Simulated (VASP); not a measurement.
# Cd2SeS (an interface model) in VASP: further runs, part 2 of 2

VASP 6.6.1.

### 3 Single point, PBEsol

Input file INCAR:

```
  ALGO = Normal
  EDIFF = 1E-6
  ENCUT = 400
  GGA = PS
  GGA_COMPAT = False
  ISIF = 2
  ISMEAR = -5
  LASPH = True
  LCHARG = False
  LREAL = False
  LWAVE = False
  NBANDS = 26
  NELM = 120
  PREC = Accurate
  SIGMA = 0.05
```

Input file KPOINTS:

```
k-points
0
Gamma
  4 4 2
```

Input file POSCAR:

```
Cd2SeS
1.0
    4.3022250000      0.0000000000      0.0000000000
   -2.1511120000      3.7258360000      0.0000000000
    0.0000000000      0.0000000000      6.7469850000
Cd S Se
2 1 1
Direct
    0.6310520000      0.3071080000      0.4770560000
    0.3210410000      0.6424860000      0.9958820000
    0.3234340000      0.6605010000      0.3487000000
    0.6624770000      0.3250990000      0.8333030000
```

Potentials or basis: VASP PAW PBE potentials, release 64 (Cd, S, Se).

Launch:

```console
$ cat potpaw_PBE.64/Cd/POTCAR potpaw_PBE.64/S/POTCAR potpaw_PBE.64/Se/POTCAR > POTCAR
$ mpirun -np 1 vasp_std > vasp.out
```

OUTCAR:

```text
EDIFF = 1E-6
   ENCUT = 400
   GGA = PS
   ISIF = 2
   ISMEAR = -5
   LASPH = True
   LREAL = False
   NELM = 120
   PREC = Accurate

 ion  position               nearest neighbor table
   1  0.631  0.307  0.477-   4 2.41   3 2.56   3 2.61   3 2.72
   2  0.321  0.642  0.996-   3 2.38   4 2.69   4 2.69   4 2.77
   3  0.323  0.661  0.349-   2 2.38   1 2.56   1 2.61   1 2.72
   4  0.662  0.325  0.833-   1 2.41   2 2.69   2 2.69   2 2.77

  LATTYP: Found a hexagonal cell.
 ALAT       =     4.3022250000
 C/A-ratio  =     1.5682547984

  Lattice vectors:

 A1 = (   4.3022250000,   0.0000000000,   0.0000000000)
 A2 = (  -2.1511120000,   3.7258360000,   0.0000000000)
 A3 = (   0.0000000000,   0.0000000000,   6.7469850000)

Analysis of symmetry for initial positions (statically):
=====================================================================
 Subroutine PRICEL returns:
 Original cell was already a primitive cell.

 Routine SETGRP: Setting up the symmetry group for a
 hexagonal supercell.

 Subroutine GETGRP returns: Found  1 space group operations
 (whereof  1 operations were pure point group operations)
 out of a pool of 24 trial point group operations.

The static configuration has the point symmetry C_1 .

Analysis of symmetry for dynamics (positions and initial velocities):
=====================================================================
 Subroutine PRICEL returns:
 Original cell was already a primitive cell.

 Routine SETGRP: Setting up the symmetry group for a
 hexagonal supercell.

 Subroutine GETGRP returns: Found  1 space group operations
 (whereof  1 operations were pure point group operations)
 out of a pool of 24 trial point group operations.

The dynamic configuration has the point symmetry C_1 .

 Subroutine INISYM returns: Found  1 space group operations
 (whereof  1 operations are pure point group operations),
 and found     1 'primitive' translations

----------------------------------------------------------------------------------------

                                     Primitive cell

  volume of cell :     108.1500

  direct lattice vectors                    reciprocal lattice vectors
     4.302225000  0.000000000  0.000000000     0.232437866  0.134198039  0.000000000
    -2.151112000  3.725836000  0.000000000     0.000000000  0.268396140  0.000000000
     0.000000000  0.000000000  6.746985000     0.000000000  0.000000000  0.148214351

  length of vectors
     4.302225000  4.302224626  6.746985000     0.268396117  0.268396140  0.148214351

  position of ions in fractional coordinates (direct lattice)
     0.631052000  0.307108000  0.477056000
     0.321041000  0.642486000  0.995882000
     0.323434000  0.660501000  0.348700000
     0.662477000  0.325099000  0.833303000

  ion indices of the primitive-cell ions
   primitive index   ion index
                 1           1
                 2           2
                 3           3
                 4           4

----------------------------------------------------------------------------------------

 KPOINTS: k-points

Automatic generation of k-mesh.
 Grid dimensions read from file:
 generate k-points for:    4    4    2

 Generating k-lattice:

  Cartesian coordinates                     Fractional coordinates (reciprocal lattice)
     0.058109467  0.033549510  0.000000000     0.250000000  0.000000000  0.000000000
     0.000000000  0.067099035  0.000000000     0.000000000  0.250000000  0.000000000
     0.000000000  0.000000000  0.074107175     0.000000000  0.000000000  0.500000000

  Length of vectors
     0.067099029  0.067099035  0.074107175

  Shift w.r.t. Gamma in fractional coordinates (k-lattice)
     0.000000000  0.000000000  0.000000000

 TETIRR: Found     96 inequivalent tetrahedra from      192

 Subroutine IBZKPT returns following result:
 ===========================================

 Found     20 irreducible k-points:

 Following reciprocal coordinates:
            Coordinates               Weight
  0.000000  0.000000  0.000000      1.000000
  0.250000 -0.000000  0.000000      2.000000
  0.000000  0.250000  0.000000      2.000000
 -0.250000  0.250000  0.000000      2.000000
  0.500000 -0.000000  0.000000      1.000000
  0.000000  0.500000  0.000000      1.000000
[... 12 lines left out ...]
 -0.250000  0.500000  0.500000      2.000000
  0.500000  0.250000  0.500000      2.000000
   k-points           NKPTS =     20   k-points in BZ     NKDIM =     20   number of bands    NBANDS=     26
   number of dos      NEDOS =    301   number of ions     NIONS =      4
   total plane-waves  NPLWV =  37632
   dimension x,y,z NGX =    28 NGY =   28 NGZ =   48
   dimension x,y,z NGXF=    56 NGYF=   56 NGZF=   96
   ions per type =               2   1   1
   NGX,Y,Z   is equivalent  to a cutoff of  10.82, 10.82, 11.83 a.u.
   NGXF,Y,Z  is equivalent  to a cutoff of  21.64, 21.64, 23.65 a.u.
 SYSTEM =  unknown system
   PREC   = accura    normal or accurate (medium, high low for compatibility)
   ISTART =      0    job   : 0-new  1-cont  2-samecut
   ICHARG =      2    charge: 1-file 2-atom 10-const
   ISPIN  =      1    spin polarized calculation?
   LNONCOLLINEAR =      F non collinear calculations
   LSORBIT =      F    spin-orbit coupling
   LASPH  =      T    aspherical Exc in radial PAW
   ENCUT  =  400.0 eV  29.40 Ry    5.42 a.u.   7.02  7.02 11.00*2*pi/ulx,y,z
   NELM   =    120;   NELMIN=  2; NELMDL= -5     # of ELM steps
   EDIFF  = 0.1E-05   stopping-criterion for ELM
   LREAL  =      F    real-space projection
   EDIFFG = 0.1E-04   stopping-criterion for IOM
   NSW    =      0    number of steps for IOM
   IBRION =     -1    ionic relax: 0-MD 1-quasi-New 2-CG
   NFREE  =      0    steps in history (QN), initial steepest desc. (CG)
   ISIF   =      2    stress and relaxation
   ISYM   =      2    0-nonsym 1-usesym 2-fastsym
   POTIM  = 0.5000    time-step for ionic-motion
   TEBEG  =    0.0;   TEEND  =   0.0 temperature during run
   PSTRESS=    0.0 pullay stress
   NELECT =      36.0000    total number of electrons
   NUPDOWN=      -1.0000    fix difference up-down
   EMIN   =  10.00;   EMAX   =-10.00  energy-range for DOS
   EFERMI =   0.00;   METHOD = LEGACY
   ISMEAR =    -5;   SIGMA  =   0.05  broadening in eV -4-tet -1-fermi 0-gaus
   EFERMI_NEDOS =   21; number of points for ismear=-14 and -15
   IALGO  =     38    algorithm
   IMIX   =      4    mixing-type and parameters
     AMIX     =   0.40;   BMIX     =  1.00
     AMIX_MAG =   1.60;   BMIX_MAG =  1.00
  volume/ion in A,a.u.               =      27.04       182.46
  Fermi-wavevector in a.u.,A,eV,Ry     =   1.134576  2.144037 17.514262  1.287262
  Thomas-Fermi vector in A             =   2.271280
   LORBIT       =      0    0 simple, 1 ext, 2 COOP (PROOUT), +10 PAW based schemes
   GGA     = PS    functional components
   LHFCALC =     F    Hartree Fock is set to
   AEXX    =    0.0000 exact exchange contribution
   IVDW    =     0    specifies the selected vdW correction
   LEPSILON=     F    determine dielectric tensor
   LRPA    =     F    only Hartree local field effects (RPA)
 non-spin polarized calculation
 Fermi weights with tetrahedron method with Bloechl corrections
  energy-cutoff  :      400.00
  volume of cell :      108.15
 maximum number of plane-waves:      1982
   NGX = 13   NGY = 13   NGZ = 23

 number of electron      36.0000000 magnetization

 Free energy of the ion-electron system (eV)
  ---------------------------------------------------
  ext. energy  EPLUGINS =         0.00000000
  ---------------------------------------------------
  free energy    TOTEN  =       -12.61264826 eV

  energy without entropy =      -12.61264826  energy(sigma->0) =      -12.61264826

 E-fermi :   0.9561     XC(G=0):  -9.1147

 val. band max:        0.9512477098   @ k =   0.0000   0.0000   0.0000
 cond. band min:       1.6230172797   @ k =   0.0000   0.0000   0.0000
 fundamental gap:      0.6717695700
 Fermi energy:         0.9561023383

 k-point     1 :       0.0000    0.0000    0.0000
  band No.  band energies     occupation
      1     -11.6245      2.00000
      2     -11.1515      2.00000
      3      -7.0988      2.00000
      4      -6.9678      2.00000
      5      -6.8958      2.00000
      6      -6.7564      2.00000
[... 569 lines left out ...]
     25       8.5670      0.00000
     26       8.8655      0.00000

------------------------ aborting loop because EDIFF is reached ----------------------------------------

  FORCE on cell =-STRESS in cart. coord.  units (eV):
  Direction    XX          YY          ZZ          XY          YZ          ZX
  --------------------------------------------------------------------------------------
  -------------------------------------------------------------------------------------
  Total       -2.2468923     -2.2053352      4.8699245     -0.0433065      0.4635764      0.2530284
  in kB      -33.2863554    -32.6707119     72.1449954     -0.6415591      6.8676054      3.7484636
  external PRESSURE =       2.0626427 kB  Pullay stress =       0.0000000 kB

 VOLUME and BASIS-vectors are now :
 -----------------------------------------------------------------------------
  energy-cutoff  :      400.00
  volume of cell :      108.15
      direct lattice vectors                 reciprocal lattice vectors
     4.302225000  0.000000000  0.000000000     0.232437866  0.134198039  0.000000000
    -2.151112000  3.725836000  0.000000000     0.000000000  0.268396140  0.000000000
     0.000000000  0.000000000  6.746985000     0.000000000  0.000000000  0.148214351

 POSITION                                       TOTAL-FORCE (eV/Angst)
 -----------------------------------------------------------------------------------
      2.05430      1.14423      3.21869         0.079054      0.184208     -1.673791
     -0.00087      2.39380      6.71920         0.029810      0.155447     -1.125455
     -0.02933      2.46092      2.35267        -0.142755     -0.218914      0.802637
      2.15080      1.21127      5.62228         0.033891     -0.120741      1.996609
 -----------------------------------------------------------------------------------
    total drift:                               -0.000483     -0.000018      0.000842

  FREE ENERGIE OF THE ION-ELECTRON SYSTEM (eV)
  ---------------------------------------------------
  free  energy   TOTEN  =       -12.6126482618 eV

  energy  without entropy=      -12.6126482618  energy(sigma->0) =      -12.61264826
```

It took 32 s on 1 thread of Intel Xeon Platinum 8375C at 2.90GHz (Ice Lake), shared host; peak memory 0.2 GiB.

What came out:

| Quantity | Value |
| --- | --- |
| Free energy | -12.6126 eV |
| Pressure | 0.2 GPa |
| Largest force | 2.001 eV/Å |
| Band gap on the k mesh | 0.67 eV, direct |

Forces on the atoms (eV/Å):
```
Cd   0.079  0.184 -1.674
Cd   0.030  0.155 -1.125
S   -0.143 -0.219  0.803
Se   0.034 -0.121  1.997
```

Caveat: the k points lie up to 0.47 Å⁻¹ apart; the PAW data sets were made with another functional, which shifts forces and pressure a little.

### 4 Single point, PBEsol

Input file INCAR:

```
  PREC = Accurate
  ENCUT = 400
  EDIFF = 1E-6
  ISMEAR = -1
  SIGMA = 0.05
  LREAL = False
  LASPH = True
  NELM = 120
  ALGO = Normal
  ISIF = 2
  LWAVE = False
  LCHARG = False
  GGA = PS
  NBANDS = 26
  GGA_COMPAT = False
```

Input file KPOINTS:

```
Automatic mesh
0
Gamma
  4 4 2
```

POSCAR is that of step 3.

Launch:

```console
$ cat potpaw_PBE.64/Cd/POTCAR potpaw_PBE.64/S/POTCAR potpaw_PBE.64/Se/POTCAR > POTCAR
$ mpirun -np 1 vasp_std > vasp.out
```

Wall time 35 s (1 thread of Intel Xeon Platinum 8375C at 2.90GHz (Ice Lake), shared host); peak memory 0.2 GiB.

Results (log left out):

```yaml
Free_energy: -12.6127 eV
Pressure: 0.2 GPa
Largest_force: 2.001 eV/Å
Band_gap_on_the_k_mesh: 0.67 eV, direct
```

Forces on the atoms (eV/Å):
```
Cd   0.079  0.184 -1.674
Cd   0.030  0.155 -1.125
S   -0.143 -0.219  0.803
Se   0.034 -0.121  1.997
```

Stress tensor (GPa, compression positive):
```
-3.33 -0.06  0.37
-0.06 -3.27  0.69
 0.37  0.69  7.22
```

Levels at points of the mesh, in eV from the valence-band top:
```
           k point  band 14  band 15  band 16  band 17  band 18  band 19  band 20  band 21  band 22  band 23
(0.00, 0.00, 0.00)    -1.21    -1.06    -0.26    -0.05     0.00     0.67     2.33     5.74     5.88     6.73
(0.50, 0.00, 0.00)    -3.37    -2.94    -2.09    -1.55    -0.55     3.09     3.37     4.74     6.06     6.15
(0.00, 0.50, 0.00)    -3.40    -2.86    -2.07    -1.61    -0.57     3.25     3.33     4.71     6.03     6.20
(0.50, 0.50, 0.00)    -3.38    -2.90    -2.05    -1.62    -0.56     3.23     3.37     4.65     6.05     6.17
(0.00, 0.00, 0.50)    -2.79    -0.97    -0.80    -0.37    -0.27     2.25     2.58     5.67     5.99     6.20
(0.50, 0.00, 0.50)    -4.07    -1.68    -1.54    -1.30    -1.09     2.74     3.01     4.76     5.37     7.09
(0.00, 0.50, 0.50)    -3.97    -1.65    -1.53    -1.34    -1.13     2.81     3.02     4.94     5.24     7.13
(0.50, 0.50, 0.50)    -4.07    -1.68    -1.56    -1.35    -1.09     2.88     3.03     4.84     5.32     7.13
```

Caveat: the k points lie up to 0.47 Å⁻¹ apart; the PAW data sets were made with another functional, which shifts forces and pressure a little.
